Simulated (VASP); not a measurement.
# Ir3O (P6_322) in VASP: further runs

Runs on Ir3O. Level: PBE. Tasks: single point, relaxation of cell and atoms.

All numbers are computed with VASP 6.6.1; they aren't measurements. Logs are shortened: lines on timing, memory, paths and dates and some standing lists are left out, and cuts for length are marked.

**1. The cell of the first run**

It takes space group P6_322 (No. 182, hexagonal). The conventional cell has a = 5.397 Å, b = 5.397 Å, c = 4.468 Å, α = 90.00°, β = 90.00°, γ = 120.00°. Ir (site symmetry 2) has 2 O at 2.27 Å and 6 Ir at 2.58 to 2.68 Å within 3.0 Å. Within 3.0 Å of O (site symmetry 32) lie 6 Ir at 2.27 Å.

**2. Single point, PBE**

INCAR reads:

```
SYSTEM = Ir3O
PREC     = Accurate       ! precision mode
ENCUT    = 520            ! plane-wave cutoff, eV
EDIFF    = 1E-7           ! SCF threshold, eV
ISMEAR   = 0              ! smearing method
SIGMA    = 0.1            ! smearing width, eV
LREAL    = .False.        ! projectors in reciprocal space
LASPH    = .True.         ! aspherical terms in the spheres
NELM     = 100            ! most SCF steps
ALGO     = Normal         ! electronic algorithm
ISIF     = 2              ! what is computed and relaxed
LWAVE    = .False.        ! write WAVECAR
LCHARG   = .False.        ! write CHGCAR
GGA      = PE             ! functional
NBANDS   = 43             ! bands
```

KPOINTS reads:

```
regular mesh
0
Gamma
  6 6 4
  0 0 0
```

POSCAR reads:

```
Ir3O
1.0
    5.3970105339      0.0000000000      0.0000000000
   -2.6985052670      4.6739482268      0.0000000000
    0.0000000000      0.0000000000      4.4678359498
Ir O
6 2
Direct
    0.0000000000      0.7240075998      0.5000000000
    0.0000000000      0.2759924002      0.0000000000
    0.7240075998      0.7240075998      0.0000000000
    0.7240075998      0.0000000000      0.5000000000
    0.2759924002      0.2759924002      0.5000000000
    0.2759924002      0.0000000000      0.0000000000
    0.6666666667      0.3333333333      0.7500000000
    0.3333333333      0.6666666667      0.2500000000
```

Potentials or basis: VASP PAW PBE potentials, release 64 (Ir, O).

Command:

```bash
cat potpaw_PBE.64/Ir/POTCAR potpaw_PBE.64/O/POTCAR > POTCAR
mpirun -np 1 vasp_std > vasp.out
```

OUTCAR:

```text
SYSTEM = Ir3O
   PREC = Accurate
   ENCUT = 520
   EDIFF = 1E-7
   ISMEAR = 0
   LREAL = .False.
   LASPH = .True.
   NELM = 100
   ISIF = 2
   GGA = PE

 ion  position               nearest neighbor table
   1  0.000  0.724  0.500-   8 2.27   7 2.27   5 2.58   4 2.58   6 2.68   6 2.68   3 2.68   3 2.68
                             2 3.29   2 3.29
   2  0.000  0.276  0.000-   7 2.27   8 2.27   3 2.58   6 2.58   4 2.68   4 2.68   5 2.68   5 2.68
                             1 3.29   1 3.29
   3  0.724  0.724  0.000-   7 2.27   8 2.27   2 2.58   6 2.58   4 2.68   4 2.68   1 2.68   1 2.68
                             5 3.29   5 3.29
   4  0.724  0.000  0.500-   7 2.27   8 2.27   5 2.58   1 2.58   2 2.68   2 2.68   3 2.68   3 2.68
                             6 3.29   6 3.29
   5  0.276  0.276  0.500-   8 2.27   7 2.27   1 2.58   4 2.58   6 2.68   6 2.68   2 2.68   2 2.68
                             3 3.29   3 3.29
   6  0.276  0.000  0.000-   8 2.27   7 2.27   3 2.58   2 2.58   1 2.68   1 2.68   5 2.68   5 2.68
                             4 3.29   4 3.29
   7  0.667  0.333  0.750-   4 2.27   2 2.27   1 2.27   6 2.27   3 2.27   5 2.27
   8  0.333  0.667  0.250-   6 2.27   1 2.27   2 2.27   4 2.27   5 2.27   3 2.27

  LATTYP: Found a hexagonal cell.
 ALAT       =     5.3970105339
 C/A-ratio  =     0.8278353214

  Lattice vectors:

 A1 = (   5.3970105339,   0.0000000000,   0.0000000000)
 A2 = (  -2.6985052670,   4.6739482268,   0.0000000000)
 A3 = (   0.0000000000,   0.0000000000,   4.4678359498)

Analysis of symmetry for initial positions (statically):
=====================================================================
 Subroutine PRICEL returns:
 Original cell was already a primitive cell.

 Routine SETGRP: Setting up the symmetry group for a
 hexagonal supercell.

 Subroutine GETGRP returns: Found 12 space group operations
 (whereof  6 operations were pure point group operations)
 out of a pool of 24 trial point group operations.

The static configuration has the point symmetry D_3 .
 The point group associated with its full space group is D_6 .

Analysis of symmetry for dynamics (positions and initial velocities):
=====================================================================
 Subroutine PRICEL returns:
 Original cell was already a primitive cell.

 Routine SETGRP: Setting up the symmetry group for a
 hexagonal supercell.

 Subroutine GETGRP returns: Found 12 space group operations
 (whereof  6 operations were pure point group operations)
 out of a pool of 24 trial point group operations.

The dynamic configuration has the point symmetry D_3 .
 The point group associated with its full space group is D_6 .

 Subroutine INISYM returns: Found 12 space group operations
 (whereof  6 operations are pure point group operations),
 and found     1 'primitive' translations

----------------------------------------------------------------------------------------

                                     Primitive cell

  volume of cell :     112.7027

  direct lattice vectors                    reciprocal lattice vectors
     5.397010534  0.000000000  0.000000000     0.185287761  0.106975939  0.000000000
    -2.698505267  4.673948227  0.000000000     0.000000000  0.213951878  0.000000000
     0.000000000  0.000000000  4.467835950     0.000000000  0.000000000  0.223822005

  length of vectors
     5.397010534  5.397010534  4.467835950     0.213951878  0.213951878  0.223822005

  position of ions in fractional coordinates (direct lattice)
     0.000000000  0.724007600  0.500000000
     0.000000000  0.275992400  0.000000000
     0.724007600  0.724007600  0.000000000
     0.724007600  0.000000000  0.500000000
     0.275992400  0.275992400  0.500000000
     0.275992400  0.000000000  0.000000000
     0.666666667  0.333333333  0.750000000
     0.333333333  0.666666667  0.250000000

  ion indices of the primitive-cell ions
   primitive index   ion index
                 1           1
                 2           2
                 3           3
                 4           4
                 5           5
                 6           6
                 7           7
                 8           8

----------------------------------------------------------------------------------------

 KPOINTS: regular mesh

Automatic generation of k-mesh.
 Grid dimensions read from file:
 generate k-points for:    6    6    4

 Generating k-lattice:

  Cartesian coordinates                     Fractional coordinates (reciprocal lattice)
     0.030881294  0.017829323  0.000000000     0.166666667 -0.000000000  0.000000000
     0.000000000  0.035658646  0.000000000     0.000000000  0.166666667  0.000000000
     0.000000000  0.000000000  0.055955501     0.000000000  0.000000000  0.250000000

  Length of vectors
     0.035658646  0.035658646  0.055955501

  Shift w.r.t. Gamma in fractional coordinates (k-lattice)
     0.000000000  0.000000000  0.000000000

 Subroutine IBZKPT returns following result:
 ===========================================

 Found     21 irreducible k-points:

 Following reciprocal coordinates:
            Coordinates               Weight
  0.000000  0.000000  0.000000      1.000000
  0.166667  0.000000  0.000000      6.000000
  0.333333  0.000000  0.000000      6.000000
  0.500000  0.000000  0.000000      3.000000
  0.166667  0.166667  0.000000      6.000000
  0.333333  0.166667  0.000000     12.000000
[... 13 lines left out ...]
  0.333333  0.166667  0.500000     12.000000
  0.333333  0.333333  0.500000      2.000000
   k-points           NKPTS =     21   k-points in BZ     NKDIM =     21   number of bands    NBANDS=     43
   number of dos      NEDOS =    301   number of ions     NIONS =      8
   total plane-waves  NPLWV =  57600
   dimension x,y,z NGX =    40 NGY =   40 NGZ =   36
   dimension x,y,z NGXF=    80 NGYF=   80 NGZF=   72
   ions per type =               6   2
   NGX,Y,Z   is equivalent  to a cutoff of  12.32, 12.32, 13.40 a.u.
   NGXF,Y,Z  is equivalent  to a cutoff of  24.64, 24.64, 26.79 a.u.
 SYSTEM =  Ir3O
   PREC   = accura    normal or accurate (medium, high low for compatibility)
   ISTART =      0    job   : 0-new  1-cont  2-samecut
   ICHARG =      2    charge: 1-file 2-atom 10-const
   ISPIN  =      1    spin polarized calculation?
   LNONCOLLINEAR =      F non collinear calculations
   LSORBIT =      F    spin-orbit coupling
   LASPH  =      T    aspherical Exc in radial PAW
   ENCUT  =  520.0 eV  38.22 Ry    6.18 a.u.  10.03 10.03  8.31*2*pi/ulx,y,z
   NELM   =    100;   NELMIN=  2; NELMDL= -5     # of ELM steps
   EDIFF  = 0.1E-06   stopping-criterion for ELM
   LREAL  =      F    real-space projection
   EDIFFG = 0.1E-05   stopping-criterion for IOM
   NSW    =      0    number of steps for IOM
   IBRION =     -1    ionic relax: 0-MD 1-quasi-New 2-CG
   NFREE  =      0    steps in history (QN), initial steepest desc. (CG)
   ISIF   =      2    stress and relaxation
   ISYM   =      2    0-nonsym 1-usesym 2-fastsym
   POTIM  = 0.5000    time-step for ionic-motion
   TEBEG  =    0.0;   TEEND  =   0.0 temperature during run
   PSTRESS=    0.0 pullay stress
   NELECT =      66.0000    total number of electrons
   NUPDOWN=      -1.0000    fix difference up-down
   EMIN   =  10.00;   EMAX   =-10.00  energy-range for DOS
   EFERMI =   0.00;   METHOD = LEGACY
   ISMEAR =     0;   SIGMA  =   0.10  broadening in eV -4-tet -1-fermi 0-gaus
   EFERMI_NEDOS =   21; number of points for ismear=-14 and -15
   IALGO  =     38    algorithm
   IMIX   =      4    mixing-type and parameters
     AMIX     =   0.40;   BMIX     =  1.00
     AMIX_MAG =   1.60;   BMIX_MAG =  1.00
  volume/ion in A,a.u.               =      14.09        95.07
  Fermi-wavevector in a.u.,A,eV,Ry     =   1.369656  2.588274 25.523934  1.875956
  Thomas-Fermi vector in A             =   2.495511
   LORBIT       =      0    0 simple, 1 ext, 2 COOP (PROOUT), +10 PAW based schemes
   GGA     = PE    functional components
   LHFCALC =     F    Hartree Fock is set to
   AEXX    =    0.0000 exact exchange contribution
   IVDW    =     0    specifies the selected vdW correction
   LEPSILON=     F    determine dielectric tensor
   LRPA    =     F    only Hartree local field effects (RPA)
 non-spin polarized calculation
 Gauss-broadening in eV      SIGMA  =   0.10
  energy-cutoff  :      520.00
  volume of cell :      112.70
 maximum number of plane-waves:      3054
   NGX = 21   NGY = 21   NGZ = 17

 number of electron      65.9999990 magnetization

 Free energy of the ion-electron system (eV)
  ---------------------------------------------------
  ext. energy  EPLUGINS =         0.00000000
  ---------------------------------------------------
  free energy    TOTEN  =       -57.15117536 eV

  energy without entropy =      -57.10716932  energy(sigma->0) =      -57.12917234

 E-fermi :   7.9193     XC(G=0): -12.8568

 val. band max:        7.9114523117   @ k =   0.3333   0.1667   0.0000
 cond. band min:       7.9217435668   @ k =   0.3333   0.3333   0.5000
 fundamental gap:      0.0102912551
 Fermi energy:         7.9192947547

 k-point     1 :       0.0000    0.0000    0.0000
  band No.  band energies     occupation
      1     -12.1782      2.00000
      2     -11.8726      2.00000
      3      -0.1489      2.00000
      4       0.2131      2.00000
      5       0.5784      2.00000
      6       0.5784      2.00000
[... 35 lines left out ...]
     42      12.9543      0.00000
     43      12.9545      0.00000

 k-point     2 :       0.1667    0.0000    0.0000
  band No.  band energies     occupation
      1     -12.1506      2.00000
      2     -11.8859      2.00000
      3      -0.4493      2.00000
      4       0.3983      2.00000
      5       0.4033      2.00000
      6       0.6983      2.00000
[... 35 lines left out ...]
     42      12.5995      0.00000
     43      12.7079      0.00000

 k-point     3 :       0.3333    0.0000    0.0000
  band No.  band energies     occupation
      1     -12.0854      2.00000
      2     -11.9225      2.00000
      3      -0.8247      2.00000
      4       0.0489      2.00000
      5       0.5975      2.00000
      6       0.8465      2.00000
[... 35 lines left out ...]
     42      12.3902      0.00000
     43      12.5247      0.00000

 k-point     4 :       0.5000    0.0000    0.0000
  band No.  band energies     occupation
      1     -12.0365      2.00000
      2     -11.9568      2.00000
      3      -0.9708      2.00000
      4      -0.1125      2.00000
      5       0.5394      2.00000
      6       1.1248      2.00000
[... 725 lines left out ...]
     42      10.9232      0.00000
     43      12.5764      0.00000

 k-point    20 :       0.3333    0.1667    0.5000
  band No.  band energies     occupation
      1     -11.9893      2.00000
      2     -11.9893      2.00000
      3       0.0258      2.00000
      4       0.0258      2.00000
      5       0.5108      2.00000
      6       0.5108      2.00000
[... 35 lines left out ...]
     42      10.2352      0.00000
     43      12.0628      0.00000

 k-point    21 :       0.3333    0.3333    0.5000
  band No.  band energies     occupation
      1     -11.9885      2.00000
      2     -11.9885      2.00000
      3       0.0687      2.00000
      4       0.0687      2.00000
      5       0.4767      2.00000
      6       0.4767      2.00000
[... 35 lines left out ...]
     42       9.8632      0.00000
     43      11.7522      0.00000

------------------------ aborting loop because EDIFF is reached ----------------------------------------

  FORCE on cell =-STRESS in cart. coord.  units (eV):
  Direction    XX          YY          ZZ          XY          YZ          ZX
  --------------------------------------------------------------------------------------
  -------------------------------------------------------------------------------------
  Total        0.4698796      0.4698796      0.5562620     -0.0000000      0.0000000      0.0000000
  in kB        6.6797891      6.6797891      7.9077983     -0.0000000      0.0000000      0.0000000
  external PRESSURE =       7.0891255 kB  Pullay stress =       0.0000000 kB

 VOLUME and BASIS-vectors are now :
 -----------------------------------------------------------------------------
  energy-cutoff  :      520.00
  volume of cell :      112.70
      direct lattice vectors                 reciprocal lattice vectors
     5.397010534  0.000000000  0.000000000     0.185287761  0.106975939  0.000000000
    -2.698505267  4.673948227  0.000000000     0.000000000  0.213951878  0.000000000
     0.000000000  0.000000000  4.467835950     0.000000000  0.000000000  0.223822005

 POSITION                                       TOTAL-FORCE (eV/Angst)
 -----------------------------------------------------------------------------------
     -1.95374      3.38397      2.23392         0.026510     -0.045916      0.000000
     -0.74477      1.28997      0.00000        -0.026510      0.045916      0.000000
      1.95374      3.38397      0.00000        -0.026510     -0.045916      0.000000
      3.90748      0.00000      2.23392        -0.053019     -0.000000     -0.000000
      0.74477      1.28997      2.23392         0.026510      0.045916     -0.000000
      1.48953      0.00000      0.00000         0.053019     -0.000000      0.000000
      2.69851      1.55798      3.35088        -0.000000     -0.000000     -0.000000
     -0.00000      3.11597      1.11696        -0.000000     -0.000000     -0.000000
 -----------------------------------------------------------------------------------
    total drift:                               -0.000000      0.000000     -0.000000

  FREE ENERGIE OF THE ION-ELECTRON SYSTEM (eV)
  ---------------------------------------------------
  free  energy   TOTEN  =       -57.1511753551 eV

  energy  without entropy=      -57.1071693167  energy(sigma->0) =      -57.12917234
```

It took 53 s on 1 thread of Intel Xeon 6975P-C (Granite Rapids), shared host; peak memory 0.26 GiB.

What came out:

```yaml
Free_energy: -57.1512 eV
Pressure: 0.7 GPa
Largest_force: 0.053 eV/Å
Band_gap_on_the_k_mesh: zero (bands 33 and 34 overlap by 0.56 eV)
```

Forces on the atoms (eV/Å):
```
Ir   0.027 -0.046  0.000
Ir  -0.027  0.046  0.000
Ir  -0.027 -0.046  0.000
Ir  -0.053  0.000  0.000
Ir   0.027  0.046  0.000
Ir   0.053  0.000  0.000
O    0.000  0.000  0.000
O    0.000  0.000  0.000
```

Caveat: spin-orbit coupling is left out, which moves the levels of the heavy elements.

[end of part 1 of 2]
